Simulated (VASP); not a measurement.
# NbCu2 (Fm-3m) in VASP: further runs

Runs on NbCu2. Level: PBE. Tasks: single point.

All numbers are computed with VASP 6.6.1; they aren't measurements. Logs are shortened: lines on timing, memory, paths and dates and some standing lists are left out, and cuts for length are marked.

### Step 1. The cell of the first run

The structure is cubic, space group Fm-3m (No. 225). Conventional cell: a = 5.173 Å, b = 5.173 Å, c = 5.173 Å, α = 90.00°, β = 90.00°, γ = 90.00°. Within 3.0 Å of Nb (site symmetry m-3m) lie 8 Cu at 2.24 Å. Within 3.0 Å of Cu (site symmetry -43m) lie 4 Nb at 2.24 Å and 6 Cu at 2.59 Å.

The cell was generated, and may not be a known phase.

### Step 2. Single point, PBE

Contents of INCAR:

```
ALGO = Normal
EDIFF = 1E-6
ENCUT = 600
GGA = PE
GGA_COMPAT = F
ISIF = 2
ISMEAR = 0
LASPH = T
LCHARG = T
LELF = T
LREAL = F
LVHAR = T
LWAVE = F
NBANDS = 24
NELM = 120
PREC = Accurate
SIGMA = 0.1
```

Contents of KPOINTS:

```
k-points
0
Gamma
  6 6 6
```

Contents of POSCAR:

```
NbCu2
1.0
    0.0000000000      2.5863099800      2.5863099800
    2.5863099800      0.0000000000      2.5863099800
    2.5863099800      2.5863099800      0.0000000000
Nb Cu
1 2
Direct
    0.0000000000      0.0000000000      0.0000000000
    0.2500000000      0.2500000000      0.2500000000
    0.7500000000      0.7500000000      0.7500000000
```

Potentials or basis: VASP PAW PBE potentials, release 64 (Nb_sv, Cu).

Command:

```
> cat potpaw_PBE.64/Nb_sv/POTCAR potpaw_PBE.64/Cu/POTCAR > POTCAR
> mpirun -np 1 vasp_std > vasp.out
```

OUTCAR:

```text
EDIFF = 1E-6
   ENCUT = 600
   GGA = PE
   ISIF = 2
   ISMEAR = 0
   LASPH = T
   LREAL = F
   NELM = 120
   PREC = Accurate

 ion  position               nearest neighbor table
   1  0.000  0.000  0.000-   3 2.24   2 2.24   3 2.24   2 2.24   3 2.24   3 2.24   2 2.24   2 2.24

   2  0.250  0.250  0.250-   1 2.24   1 2.24   1 2.24   1 2.24   3 2.59   3 2.59   3 2.59   3 2.59
                             3 2.59   3 2.59
   3  0.750  0.750  0.750-   1 2.24   1 2.24   1 2.24   1 2.24   2 2.59   2 2.59   2 2.59   2 2.59
                             2 2.59   2 2.59

  LATTYP: Found a face centered cubic cell.
 ALAT       =     5.1726199600

  Lattice vectors:

 A1 = (   0.0000000000,   2.5863099800,   2.5863099800)
 A2 = (   2.5863099800,   0.0000000000,   2.5863099800)
 A3 = (   2.5863099800,   2.5863099800,   0.0000000000)

Analysis of symmetry for initial positions (statically):
=====================================================================
 Subroutine PRICEL returns:
 Original cell was already a primitive cell.

 Routine SETGRP: Setting up the symmetry group for a
 face centered cubic supercell.

 Subroutine GETGRP returns: Found 48 space group operations
 (whereof 48 operations were pure point group operations)
 out of a pool of 48 trial point group operations.

The static configuration has the point symmetry O_h .

Analysis of symmetry for dynamics (positions and initial velocities):
=====================================================================
 Subroutine PRICEL returns:
 Original cell was already a primitive cell.

 Routine SETGRP: Setting up the symmetry group for a
 face centered cubic supercell.

 Subroutine GETGRP returns: Found 48 space group operations
 (whereof 48 operations were pure point group operations)
 out of a pool of 48 trial point group operations.

The dynamic configuration has the point symmetry O_h .

 Subroutine INISYM returns: Found 48 space group operations
 (whereof 48 operations are pure point group operations),
 and found     1 'primitive' translations

----------------------------------------------------------------------------------------

                                     Primitive cell

  volume of cell :      34.5997

  direct lattice vectors                    reciprocal lattice vectors
     0.000000000  2.586309980  2.586309980    -0.193325628  0.193325628  0.193325628
     2.586309980  0.000000000  2.586309980     0.193325628 -0.193325628  0.193325628
     2.586309980  2.586309980  0.000000000     0.193325628  0.193325628 -0.193325628

  length of vectors
     3.657594650  3.657594650  3.657594650     0.334849809  0.334849809  0.334849809

  position of ions in fractional coordinates (direct lattice)
     0.000000000  0.000000000  0.000000000
     0.250000000  0.250000000  0.250000000
     0.750000000  0.750000000  0.750000000

  ion indices of the primitive-cell ions
   primitive index   ion index
                 1           1
                 2           2
                 3           3

----------------------------------------------------------------------------------------

 KPOINTS: k-points

Automatic generation of k-mesh.
 Grid dimensions read from file:
 generate k-points for:    6    6    6

 Generating k-lattice:

  Cartesian coordinates                     Fractional coordinates (reciprocal lattice)
    -0.032220938  0.032220938  0.032220938     0.166666667  0.000000000  0.000000000
     0.032220938 -0.032220938  0.032220938     0.000000000  0.166666667  0.000000000
     0.032220938  0.032220938 -0.032220938     0.000000000  0.000000000  0.166666667

  Length of vectors
     0.055808302  0.055808302  0.055808302

  Shift w.r.t. Gamma in fractional coordinates (k-lattice)
     0.000000000  0.000000000  0.000000000

 Subroutine IBZKPT returns following result:
 ===========================================

 Found     16 irreducible k-points:

 Following reciprocal coordinates:
            Coordinates               Weight
  0.000000  0.000000  0.000000      1.000000
  0.166667  0.000000  0.000000      8.000000
  0.333333  0.000000  0.000000      8.000000
  0.500000  0.000000  0.000000      4.000000
  0.166667  0.166667  0.000000      6.000000
  0.333333  0.166667  0.000000     24.000000
[... 8 lines left out ...]
 -0.333333  0.333333  0.166667     24.000000
 -0.333333  0.500000  0.166667     12.000000
   k-points           NKPTS =     16   k-points in BZ     NKDIM =     16   number of bands    NBANDS=     24
   number of dos      NEDOS =    301   number of ions     NIONS =      3
   total plane-waves  NPLWV =  27000
   dimension x,y,z NGX =    30 NGY =   30 NGZ =   30
   dimension x,y,z NGXF=    60 NGYF=   60 NGZF=   60
   ions per type =               1   2
   NGX,Y,Z   is equivalent  to a cutoff of  13.64, 13.64, 13.64 a.u.
   NGXF,Y,Z  is equivalent  to a cutoff of  27.27, 27.27, 27.27 a.u.
 SYSTEM =  unknown system
   PREC   = accura    normal or accurate (medium, high low for compatibility)
   ISTART =      0    job   : 0-new  1-cont  2-samecut
   ICHARG =      2    charge: 1-file 2-atom 10-const
   ISPIN  =      1    spin polarized calculation?
   LNONCOLLINEAR =      F non collinear calculations
   LSORBIT =      F    spin-orbit coupling
   LASPH  =      T    aspherical Exc in radial PAW
   ENCUT  =  600.0 eV  44.10 Ry    6.64 a.u.   7.31  7.31  7.31*2*pi/ulx,y,z
   NELM   =    120;   NELMIN=  2; NELMDL= -5     # of ELM steps
   EDIFF  = 0.1E-05   stopping-criterion for ELM
   LREAL  =      F    real-space projection
   EDIFFG = 0.1E-04   stopping-criterion for IOM
   NSW    =      0    number of steps for IOM
   IBRION =     -1    ionic relax: 0-MD 1-quasi-New 2-CG
   NFREE  =      0    steps in history (QN), initial steepest desc. (CG)
   ISIF   =      2    stress and relaxation
   ISYM   =      2    0-nonsym 1-usesym 2-fastsym
   POTIM  = 0.5000    time-step for ionic-motion
   TEBEG  =    0.0;   TEEND  =   0.0 temperature during run
   PSTRESS=    0.0 pullay stress
   NELECT =      35.0000    total number of electrons
   NUPDOWN=      -1.0000    fix difference up-down
   EMIN   =  10.00;   EMAX   =-10.00  energy-range for DOS
   EFERMI =   0.00;   METHOD = LEGACY
   ISMEAR =     0;   SIGMA  =   0.10  broadening in eV -4-tet -1-fermi 0-gaus
   EFERMI_NEDOS =   21; number of points for ismear=-14 and -15
   IALGO  =     38    algorithm
   IMIX   =      4    mixing-type and parameters
     AMIX     =   0.40;   BMIX     =  1.00
     AMIX_MAG =   1.60;   BMIX_MAG =  1.00
  volume/ion in A,a.u.               =      11.53        77.83
  Fermi-wavevector in a.u.,A,eV,Ry     =   1.643389  3.105554 36.745610  2.700726
  Thomas-Fermi vector in A             =   2.733531
   LORBIT       =      0    0 simple, 1 ext, 2 COOP (PROOUT), +10 PAW based schemes
   GGA     = PE    functional components
   LHFCALC =     F    Hartree Fock is set to
   AEXX    =    0.0000 exact exchange contribution
   IVDW    =     0    specifies the selected vdW correction
   LEPSILON=     F    determine dielectric tensor
   LRPA    =     F    only Hartree local field effects (RPA)
 non-spin polarized calculation
 Gauss-broadening in eV      SIGMA  =   0.10
  energy-cutoff  :      600.00
  volume of cell :       34.60
 maximum number of plane-waves:      1167
 NGX is ok and might be reduce to    30

 number of electron      34.9999989 magnetization

 Free energy of the ion-electron system (eV)
  ---------------------------------------------------
  ext. energy  EPLUGINS =         0.00000000
  ---------------------------------------------------
  free energy    TOTEN  =       -11.13886402 eV

  energy without entropy =      -11.12684972  energy(sigma->0) =      -11.13285687

 E-fermi :  11.9878     XC(G=0): -13.5068

 val. band max:       11.9490276862   @ k =  -0.3333   0.3333   0.1667
 cond. band min:      12.0549422809   @ k =  -0.1667   0.1667   0.0000
 fundamental gap:      0.1059145947
 Fermi energy:        11.9878392824

 k-point     1 :       0.0000    0.0000    0.0000
  band No.  band energies     occupation
      1     -42.6104      2.00000
      2     -18.9229      2.00000
      3     -18.9229      2.00000
      4     -18.9229      2.00000
      5       3.0910      2.00000
      6       5.5213      2.00000
[... 16 lines left out ...]
     23      22.2262      0.00000
     24      22.2262      0.00000

 k-point     2 :       0.1667    0.0000    0.0000
  band No.  band energies     occupation
      1     -42.6053      2.00000
      2     -18.9680      2.00000
      3     -18.9260      2.00000
      4     -18.9260      2.00000
      5       3.6812      2.00000
      6       5.6709      2.00000
[... 16 lines left out ...]
     23      23.1580      0.00000
     24      23.1580      0.00000

 k-point     3 :       0.3333    0.0000    0.0000
  band No.  band energies     occupation
      1     -42.5950      2.00000
      2     -19.0559      2.00000
      3     -18.9320      2.00000
      4     -18.9320      2.00000
      5       5.0529      2.00000
      6       6.0821      2.00000
[... 16 lines left out ...]
     23      21.6751      0.00000
     24      21.6751      0.00000

 k-point     4 :       0.5000    0.0000    0.0000
  band No.  band energies     occupation
      1     -42.5898      2.00000
      2     -19.0988      2.00000
      3     -18.9350      2.00000
      4     -18.9350      2.00000
      5       6.1249      2.00000
      6       6.3903      2.00000
[... 16 lines left out ...]
     23      20.1972      0.00000
     24      20.1972      0.00000

 k-point     5 :       0.1667    0.1667    0.0000
  band No.  band energies     occupation
      1     -42.6036      2.00000
      2     -18.9720      2.00000
      3     -18.9323      2.00000
      4     -18.9323      2.00000
      5       3.8907      2.00000
      6       5.6460      2.00000
[... 16 lines left out ...]
     23      22.1242      0.00000
     24      22.9803      0.00000

 k-point     6 :       0.3333    0.1667    0.0000
  band No.  band energies     occupation
      1     -42.5950      2.00000
      2     -19.0349      2.00000
      3     -18.9448      2.00000
      4     -18.9400      2.00000
      5       5.0140      2.00000
      6       5.8275      2.00000
[... 16 lines left out ...]
     23      20.8676      0.00000
     24      22.6723      0.00000

 k-point     7 :       0.5000    0.1667    0.0000
  band No.  band energies     occupation
      1     -42.5881      2.00000
      2     -19.0797      2.00000
      3     -18.9639      2.00000
      4     -18.9414      2.00000
      5       5.9294      2.00000
      6       5.9726      2.00000
[... 16 lines left out ...]
     23      19.4219      0.00000
     24      21.4162      0.00000

 k-point     8 :      -0.3333    0.1667    0.0000
  band No.  band energies     occupation
      1     -42.5898      2.00000
      2     -19.0646      2.00000
      3     -18.9693      2.00000
      4     -18.9351      2.00000
      5       5.5092      2.00000
      6       6.1053      2.00000
[... 16 lines left out ...]
     23      20.9863      0.00000
     24      21.2184      0.00000

 k-point     9 :      -0.1667    0.1667    0.0000
  band No.  band energies     occupation
      1     -42.5984      2.00000
      2     -19.0108      2.00000
      3     -18.9488      2.00000
      4     -18.9273      2.00000
      5       4.5316      2.00000
      6       5.8564      2.00000
[... 16 lines left out ...]
     23      21.4888      0.00000
     24      23.0032      0.00000

 k-point    10 :       0.3333    0.3333    0.0000
  band No.  band energies     occupation
      1     -42.5899      2.00000
      2     -19.0660      2.00000
      3     -18.9511      2.00000
      4     -18.9511      2.00000
      5       5.5235      2.00000
      6       5.7985      2.00000
[... 16 lines left out ...]
     23      19.1605      0.00000
     24      22.5908      0.00000

 k-point    11 :       0.5000    0.3333    0.0000
  band No.  band energies     occupation
      1     -42.5847      2.00000
      2     -19.0846      2.00000
      3     -18.9779      2.00000
      4     -18.9541      2.00000
      5       5.4557      2.00000
      6       5.5600      2.00000
[... 16 lines left out ...]
     23      17.8974      0.00000
     24      23.2574      0.00000

 k-point    12 :      -0.3333    0.3333    0.0000
  band No.  band energies     occupation
      1     -42.5847      2.00000
      2     -19.0428      2.00000
      3     -19.0283      2.00000
      4     -18.9461      2.00000
      5       5.4326      2.00000
      6       5.8600      2.00000
[... 16 lines left out ...]
     23      18.5545      0.00000
     24      22.8633      0.00000

 k-point    13 :       0.5000    0.5000    0.0000
  band No.  band energies     occupation
      1     -42.5830      2.00000
      2     -19.1109      2.00000
      3     -18.9605      2.00000
      4     -18.9605      2.00000
      5       5.2550      2.00000
      6       5.3417      2.00000
[... 16 lines left out ...]
     23      16.9671      0.00000
     24      23.0392      0.00000

 k-point    14 :       0.5000    0.3333    0.1667
  band No.  band energies     occupation
      1     -42.5881      2.00000
      2     -19.0576      2.00000
      3     -18.9817      2.00000
      4     -18.9456      2.00000
      5       5.6021      2.00000
      6       5.8771      2.00000
[... 16 lines left out ...]
     23      19.7675      0.00000
     24      23.1694      0.00000

 k-point    15 :      -0.3333    0.3333    0.1667
  band No.  band energies     occupation
      1     -42.5847      2.00000
      2     -19.0551      2.00000
      3     -19.0108      2.00000
      4     -18.9513      2.00000
      5       5.6739      2.00000
      6       5.7659      2.00000
[... 16 lines left out ...]
     23      18.3532      0.00000
     24      23.2557      0.00000

 k-point    16 :      -0.3333    0.5000    0.1667
  band No.  band energies     occupation
      1     -42.5830      2.00000
      2     -19.0734      2.00000
      3     -18.9982      2.00000
      4     -18.9613      2.00000
      5       5.4369      2.00000
      6       5.5738      2.00000
[... 16 lines left out ...]
     23      17.4092      0.00000
     24      24.4962      0.00000

------------------------ aborting loop because EDIFF is reached ----------------------------------------

  FORCE on cell =-STRESS in cart. coord.  units (eV):
  Direction    XX          YY          ZZ          XY          YZ          ZX
  --------------------------------------------------------------------------------------
  -------------------------------------------------------------------------------------
  Total       24.2761849     24.2761849     24.2761849     -0.0000000     -0.0000000      0.0000000
  in kB     1124.1371382   1124.1371382   1124.1371382     -0.0000000     -0.0000000      0.0000000
  external PRESSURE =    1124.1371382 kB  Pullay stress =       0.0000000 kB

 VOLUME and BASIS-vectors are now :
 -----------------------------------------------------------------------------
  energy-cutoff  :      600.00
  volume of cell :       34.60
      direct lattice vectors                 reciprocal lattice vectors
     0.000000000  2.586309980  2.586309980    -0.193325628  0.193325628  0.193325628
     2.586309980  0.000000000  2.586309980     0.193325628 -0.193325628  0.193325628
     2.586309980  2.586309980  0.000000000     0.193325628  0.193325628 -0.193325628

 POSITION                                       TOTAL-FORCE (eV/Angst)
 -----------------------------------------------------------------------------------
      0.00000      0.00000      0.00000         0.000000     -0.000000      0.000000
      1.29315      1.29315      1.29315         0.000000      0.000000      0.000000
      3.87946      3.87946      3.87946        -0.000000     -0.000000     -0.000000
 -----------------------------------------------------------------------------------
    total drift:                                0.000000     -0.000000      0.000000

  FREE ENERGIE OF THE ION-ELECTRON SYSTEM (eV)
  ---------------------------------------------------
  free  energy   TOTEN  =       -11.1388640232 eV

  energy  without entropy=      -11.1268497246  energy(sigma->0) =      -11.13285687
```

Wall time 26 s (1 thread of Intel Xeon 8481C, shared host); peak memory 0.17 GiB.

Results:

```yaml
Free_energy: -11.1389 eV
Pressure: 112.4 GPa
Band_gap_on_the_k_mesh: zero (an odd number of electrons rules out a gap without spin polarisation)
```

Caveat: the cell stands under pressure.

### Step 3. Single point, PBE

Contents of INCAR:

```
PREC = Accurate ; ENCUT = 600
EDIFF = 1E-6 ; ISMEAR = 0
SIGMA = 0.2 ; LREAL = False
LASPH = True ; NELM = 120
ALGO = Normal ; ISIF = 2
LWAVE = False ; LCHARG = False
GGA = PE ; NBANDS = 44
GGA_COMPAT = False
```

Contents of KPOINTS:

```
Automatic mesh
0
Gamma
  6 6 6
```

Contents of POSCAR:

```
NbCu2
1.0
    0.0000000000     -2.9587539390     -2.9587539390
   -2.9587539390      0.0000000000     -2.9587539390
    2.9587539390      2.9587539390     -5.9175078779
Nb Cu
2 4
Direct
    1.0000000000      1.0000000000      0.0000000000
    0.5000000000      0.5000000000      0.5000000000
    0.6250000000      0.6250000000      0.1250000000
    0.1250000000      0.1250000000      0.6250000000
    0.8750000000      0.8750000000      0.3750000000
    0.3750000000      0.3750000000      0.8750000000
```

Potentials or basis: VASP PAW PBE potentials, release 64 (Nb_sv, Cu).

Command:

```
> cat potpaw_PBE.64/Nb_sv/POTCAR potpaw_PBE.64/Cu/POTCAR > POTCAR
> mpirun -np 1 vasp_std > vasp.out
```

Wall time 4.2 min (1 thread of Intel Xeon 8481C, shared host); peak memory 0.34 GiB.

Results (log left out):

```
Free energy            : -30.7232 eV
Pressure               : 0.1 GPa
Band gap on the k mesh : zero (bands 35 and 36 overlap by 0.53 eV)
```

Levels at points of the mesh, in eV from the Fermi level:
| k point | band 32 | band 33 | band 34 | band 35 | band 36 | band 37 | band 38 | band 39 |
| --- | --- | --- | --- | --- | --- | --- | --- | --- |
| (0.00, 0.00, 0.00) | -0.99 | -0.99 | -0.99 | -0.16 | -0.16 | 1.45 | 1.45 | 1.51 |
| (0.50, 0.00, 0.00) | -1.83 | -0.55 | -0.55 | 0.05 | 0.05 | 0.96 | 0.96 | 1.35 |
| (0.50, 0.50, 0.00) | -1.28 | -1.16 | -0.16 | -0.16 | 1.00 | 1.41 | 1.41 | 1.50 |
| (0.00, 0.00, 0.50) | -2.06 | -0.43 | -0.43 | -0.43 | -0.43 | 1.21 | 1.21 | 1.21 |

The gap in the log of VASP goes by the Fermi energy; the results here count the filled bands.